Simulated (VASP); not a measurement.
# Al2Ru (Fddd) in VASP: a series of runs, part 2 of 2

VASP 6.6.1.

## (4) Single point, LDA (13.39 Å³/atom)

This run uses another cell than the first one, of 13.39 Å³/atom.

INCAR reads:

```
SYSTEM = Al2Ru
ALGO     = Normal         ! electronic algorithm
EDIFF    = 1E-7           ! SCF threshold, eV
ENCUT    = 520            ! plane-wave cutoff, eV
ISIF     = 2              ! what is computed and relaxed
ISMEAR   = 0              ! smearing method
LASPH    = .True.         ! aspherical terms in the spheres
LCHARG   = .False.        ! write CHGCAR
LREAL    = .False.        ! projectors in reciprocal space
LWAVE    = .False.        ! write WAVECAR
NBANDS   = 29             ! bands
NELM     = 60             ! most SCF steps
PREC     = Accurate       ! precision mode
SIGMA    = 0.03           ! smearing width, eV
```

KPOINTS reads:

```
k-points
0
Gamma
  10 10 10
  0 0 0
```

POSCAR reads:

```
Al2Ru
1.0
    0.0000000000      3.9183442331      4.3077313590
    2.3793015534      0.0000000000      4.3077313590
    2.3793015534      3.9183442331      0.0000000000
Al Ru
4 2
Direct
    0.0788992938      0.4211007062      0.0788992938
    0.4211007062      0.0788992938      0.4211007062
    0.1711007062      0.8288992938      0.1711007062
    0.8288992938      0.1711007062      0.8288992938
    0.7500000000      0.7500000000      0.7500000000
    0.5000000000      0.5000000000      0.5000000000
```

Potentials or basis: VASP PAW LDA potentials, release 64 (Al, Ru_pv).

The run is started by

```
$ cat potpaw_LDA.64/Al/POTCAR potpaw_LDA.64/Ru_pv/POTCAR > POTCAR
$ mpirun -np 1 vasp_std > vasp.out
```

OUTCAR:

```text
SYSTEM = Al2Ru
   EDIFF = 1E-7
   ENCUT = 520
   ISIF = 2
   ISMEAR = 0
   LASPH = .True.
   LREAL = .False.
   NELM = 60
   PREC = Accurate

 ion  position               nearest neighbor table
   1  0.079  0.421  0.079-   6 2.54   6 2.54   3 2.56   3 2.56   5 2.58   2 2.68   2 2.68   2 2.68
                             5 2.73   5 2.73   4 3.15   4 3.15   4 3.15   4 3.15
   2  0.421  0.079  0.421-   6 2.54   6 2.54   4 2.56   4 2.56   5 2.58   1 2.68   1 2.68   1 2.68
                             5 2.73   5 2.73   3 3.15   3 3.15   3 3.15   3 3.15
   3  0.171  0.829  0.171-   5 2.54   5 2.54   1 2.56   1 2.56   6 2.58   4 2.68   4 2.68   4 2.68
                             6 2.73   6 2.73   2 3.15   2 3.15   2 3.15   2 3.15
   4  0.829  0.171  0.829-   5 2.54   5 2.54   2 2.56   2 2.56   6 2.58   3 2.68   3 2.68   3 2.68
                             6 2.73   6 2.73   1 3.15   1 3.15   1 3.15   1 3.15
   5  0.750  0.750  0.750-   4 2.54   3 2.54   4 2.54   3 2.54   1 2.58   2 2.58   2 2.73   2 2.73
                             1 2.73   1 2.73   6 3.15   6 3.15   6 3.15   6 3.15
   6  0.500  0.500  0.500-   1 2.54   2 2.54   1 2.54   2 2.54   3 2.58   4 2.58   3 2.73   3 2.73
                             4 2.73   4 2.73   5 3.15   5 3.15   5 3.15   5 3.15

  LATTYP: Found a face centered orthorhombic cell.
 ALAT       =     4.7586031068
 B/A-ratio  =     1.6468464149
 C/A-ratio  =     1.8105024783

  Lattice vectors:

 A1 = (   0.0000000000,   3.9183442331,   4.3077313590)
 A2 = (   2.3793015534,   0.0000000000,   4.3077313590)
 A3 = (   2.3793015534,   3.9183442331,   0.0000000000)

Analysis of symmetry for initial positions (statically):
=====================================================================
 Subroutine PRICEL returns:
 Original cell was already a primitive cell.

 Routine SETGRP: Setting up the symmetry group for a
 face centered orthorhombic supercell.

 Subroutine GETGRP returns: Found  8 space group operations
 (whereof  4 operations were pure point group operations)
 out of a pool of  8 trial point group operations.

The static configuration has the point symmetry D_2 .
 The point group associated with its full space group is D_2h.

Analysis of symmetry for dynamics (positions and initial velocities):
=====================================================================
[... 147 lines left out ...]
   IVDW    =     0    specifies the selected vdW correction
   LEPSILON=     F    determine dielectric tensor
   LRPA    =     F    only Hartree local field effects (RPA)
 non-spin polarized calculation
 Gauss-broadening in eV      SIGMA  =   0.03
  energy-cutoff  :      520.00
  volume of cell :       80.32
 maximum number of plane-waves:      2188
 NGX is ok and might be reduce to    48

 number of electron      40.0000000 magnetization

 Free energy of the ion-electron system (eV)
  ---------------------------------------------------
  ext. energy  EPLUGINS =         0.00000000
  ---------------------------------------------------
  free energy    TOTEN  =       -42.35807566 eV

  energy without entropy =      -42.35807566  energy(sigma->0) =      -42.35807566

 E-fermi :  10.8477     XC(G=0): -12.2307

 val. band max:       10.7323072294   @ k =   0.0000   0.0000   0.0000
 cond. band min:      10.9656465545   @ k =   0.0000   0.3000   0.3000
 fundamental gap:      0.2333393251
 Fermi energy:        10.8476820158

 k-point     1 :       0.0000    0.0000    0.0000
  band No.  band energies     occupation
      1     -31.7043      2.00000
      2     -31.6189      2.00000
      3     -31.6028      2.00000
      4     -31.5706      2.00000
      5     -31.5555      2.00000
      6     -31.5391      2.00000
[... 757 lines left out ...]
     28      15.8986      0.00000
     29      16.8673      0.00000

 [... further k-points ...]

------------------------ aborting loop because EDIFF is reached ----------------------------------------

  FORCE on cell =-STRESS in cart. coord.  units (eV):
  Direction    XX          YY          ZZ          XY          YZ          ZX
  --------------------------------------------------------------------------------------
  -------------------------------------------------------------------------------------
  Total       -2.6504157      1.7154947      1.6785573      0.0000000      0.0000000      0.0000000
  in kB      -52.8681230     34.2191559     33.4823616      0.0000000      0.0000000      0.0000000
  external PRESSURE =       4.9444648 kB  Pullay stress =       0.0000000 kB

 VOLUME and BASIS-vectors are now :
 -----------------------------------------------------------------------------
  energy-cutoff  :      520.00
  volume of cell :       80.32
      direct lattice vectors                 reciprocal lattice vectors
     0.000000000  3.918344233  4.307731359    -0.210145704  0.127604919  0.116070376
     2.379301553  0.000000000  4.307731359     0.210145704 -0.127604919  0.116070376
     2.379301553  3.918344233  0.000000000     0.210145704  0.127604919 -0.116070376

 POSITION                                       TOTAL-FORCE (eV/Angst)
 -----------------------------------------------------------------------------------
      1.18965      0.61831      2.15387        -0.000000     -0.121472     -0.000000
      1.18965      3.30004      2.15387        -0.000000      0.121472     -0.000000
      2.37930      1.34086      4.30773         0.000000      0.121472      0.000000
      2.37930      6.49583      4.30773         0.000000     -0.121472      0.000000
      3.56895      5.87752      6.46160        -0.000000      0.000000      0.000000
      2.37930      3.91834      4.30773         0.000000      0.000000     -0.000000
 -----------------------------------------------------------------------------------
    total drift:                               -0.000000     -0.000000     -0.000000

  FREE ENERGIE OF THE ION-ELECTRON SYSTEM (eV)
  ---------------------------------------------------
  free  energy   TOTEN  =       -42.3580756585 eV

  energy  without entropy=      -42.3580756585  energy(sigma->0) =      -42.35807566
```

OSZICAR:

```text
N       E                     dE             d eps       ncg     rms          rms(c)
DAV:   1     0.299076140502E+03    0.29908E+03   -0.21470E+04 10478   0.132E+03
DAV:   2    -0.332546364869E+02   -0.33233E+03   -0.32091E+03 10652   0.356E+02
DAV:   3    -0.438305276273E+02   -0.10576E+02   -0.10437E+02 12185   0.616E+01
DAV:   4    -0.439496446474E+02   -0.11912E+00   -0.11901E+00 11532   0.639E+00
DAV:   5    -0.439521048790E+02   -0.24602E-02   -0.24601E-02 12432   0.936E-01    0.185E+01
DAV:   6    -0.430475106367E+02    0.90459E+00   -0.11917E+01 11096   0.234E+01    0.508E+00
DAV:   7    -0.424655586100E+02    0.58195E+00   -0.30206E+00 10721   0.120E+01    0.412E+00
DAV:   8    -0.423624197686E+02    0.10314E+00   -0.20618E-01 11446   0.329E+00    0.545E-01
DAV:   9    -0.423585554873E+02    0.38643E-02   -0.74619E-03 12115   0.466E-01    0.323E-01
DAV:  10    -0.423581468298E+02    0.40866E-03   -0.21234E-03 11429   0.354E-01    0.102E-01
DAV:  11    -0.423580812495E+02    0.65580E-04   -0.48171E-04 11228   0.167E-01    0.398E-02
DAV:  12    -0.423580756254E+02    0.56240E-05   -0.23240E-05 13223   0.336E-02    0.454E-03
DAV:  13    -0.423580756585E+02   -0.33018E-07   -0.83706E-07 12579   0.454E-03
   1 F= -.42358076E+02 E0= -.42358076E+02  d E =-.129517E-10
```

Run time: 5.5 min. Hardware: 1 thread of Intel Xeon Platinum 8259CL at 2.50GHz (Skylake/Cascade Lake), shared host; peak memory 0.44 GiB.

Results:

```yaml
Free_energy: -42.3581 eV
Pressure: 0.5 GPa
Largest_force: 0.121 eV/Å
```

Forces on the atoms (eV/Å):
```
Al   0.000 -0.121  0.000
Al   0.000  0.121  0.000
Al   0.000  0.121  0.000
Al   0.000 -0.121  0.000
Ru   0.000  0.000  0.000
Ru   0.000  0.000  0.000
```

Stress tensor (GPa, compression positive):
```
-5.29  0.00  0.00
 0.00  3.42  0.00
 0.00  0.00  3.35
```

Levels at points of the mesh, in eV from the Fermi level:
| k point | band 18 | band 19 | band 20 | band 21 | band 22 | band 23 |
| --- | --- | --- | --- | --- | --- | --- |
| (0.00, 0.00, 0.00) | -1.25 | -1.06 | -0.12 | 1.78 | 2.17 | 2.41 |
| (0.50, 0.00, 0.00) | -2.09 | -1.15 | -0.86 | 0.38 | 0.79 | 1.88 |
| (0.50, 0.50, 0.00) | -1.53 | -1.53 | -1.53 | 2.19 | 2.19 | 2.68 |
| (0.50, 0.00, 0.50) | -2.32 | -1.45 | -1.45 | 1.92 | 1.92 | 2.61 |
| (0.00, 0.50, 0.50) | -2.54 | -1.27 | -1.27 | 0.33 | 0.33 | 4.71 |

Caveat: the stress differs along the axes, from -5 to 3 GPa.

## (5) Single point, LDA (13.39 Å³/atom)

This run uses another cell than the first one, of 13.39 Å³/atom.

INCAR reads:

```
ALGO = Normal
EDIFF = 1E-6
ENCUT = 520
GGA = CA
ISIF = 2
ISMEAR = 0
LASPH = T
LCHARG = F
LREAL = F
LWAVE = F
NBANDS = 29
NELM = 60
PREC = Accurate
SIGMA = 0.03
```

KPOINTS reads:

```
k-points
0
Gamma
  10 10 10
```

Changes to POSCAR since step 4:

```diff
@@ -2,5 +2,5 @@
 1.0
-    0.0000000000      3.9183442331      4.3077313590
-    2.3793015534      0.0000000000      4.3077313590
-    2.3793015534      3.9183442331      0.0000000000
+    0.0000000000      3.8403215868      4.2219551790
+    2.4769627461      0.0000000000      4.2219551790
+    2.4769627461      3.8403215868      0.0000000000
 Al Ru
```

The run is started by

```
$ cat potpaw_LDA.64/Al/POTCAR potpaw_LDA.64/Ru_pv/POTCAR > POTCAR
$ mpirun -np 1 vasp_std > vasp.out
```

It took 7.1 min on 1 thread of Intel Xeon Platinum 8259CL at 2.50GHz (Skylake/Cascade Lake), shared host; peak memory 0.42 GiB.

Results (log left out):

```yaml
Free_energy: -42.0153 eV
Pressure: 1.4 GPa
Largest_force: 0.364 eV/Å
Band_gap_on_the_k_mesh: 0.43 eV (least direct gap 1.17 eV)
```

Forces on the atoms (eV/Å):
```
Al   0.000 -0.364  0.000
Al   0.000  0.364  0.000
Al   0.000  0.364  0.000
Al   0.000 -0.364  0.000
Ru   0.000  0.000  0.000
Ru   0.000  0.000  0.000
```

Stress tensor (GPa, compression positive):
```
-15.25   0.00   0.00
  0.00  10.48   0.00
  0.00   0.00   9.06
```

Levels at points of the mesh, in eV from the valence-band top:
| k point | band 18 | band 19 | band 20 | band 21 | band 22 | band 23 |
| --- | --- | --- | --- | --- | --- | --- |
| (0.00, 0.00, 0.00) | -0.89 | -0.38 | 0.00 | 1.63 | 2.58 | 2.71 |
| (0.50, 0.00, 0.00) | -1.65 | -0.81 | -0.47 | 0.70 | 1.20 | 2.16 |
| (0.50, 0.50, 0.00) | -1.43 | -1.02 | -1.02 | 2.18 | 2.18 | 3.27 |
| (0.50, 0.00, 0.50) | -1.92 | -1.07 | -1.07 | 2.45 | 2.45 | 2.65 |
| (0.00, 0.50, 0.50) | -2.11 | -0.88 | -0.88 | 0.53 | 0.53 | 4.92 |

Caveat: the stress differs along the axes, from -15 to 10 GPa.

## (6) Overview

| cell | gap on the mesh (eV) | pressure (GPa) | largest force (eV/Å) |
| --- | --- | --- | --- |
| a = 5.784, b = 4.888, c = 4.553 Å, angles 75.5, 54.9, 49.6°, 6 atoms | - | 4.6 | 0.09 |
| a = 5.669, b = 4.862, c = 4.539 Å, angles 74.1, 55.6, 50.4°, 6 atoms | 0.44 | 5.5 | 0.32 |
| a = 5.823, b = 4.921, c = 4.584 Å, angles 75.5, 54.9, 49.6°, 6 atoms | - | 0.5 | 0.12 |
| a = 5.707, b = 4.895, c = 4.570 Å, angles 74.1, 55.6, 50.4°, 6 atoms | 0.43 | 1.4 | 0.36 |

Alike in all rows: task single point; level LDA; potentials or basis VASP PAW LDA potentials, release 64 (Al, Ru_pv); no spin polarisation; k mesh 10 × 10 × 10; cutoff (eV) 520; smearing gaussian 0.03 eV.

Caveats: the stress differs along the axes, from -1 to 8 GPa (at least some runs); the stress differs along the axes, from -12 to 15 GPa (at least some runs); the stress differs along the axes, from -5 to 3 GPa (at least some runs); the stress differs along the axes, from -15 to 10 GPa (at least some runs).

Absolute energies hang on the potentials; compare differences alone.
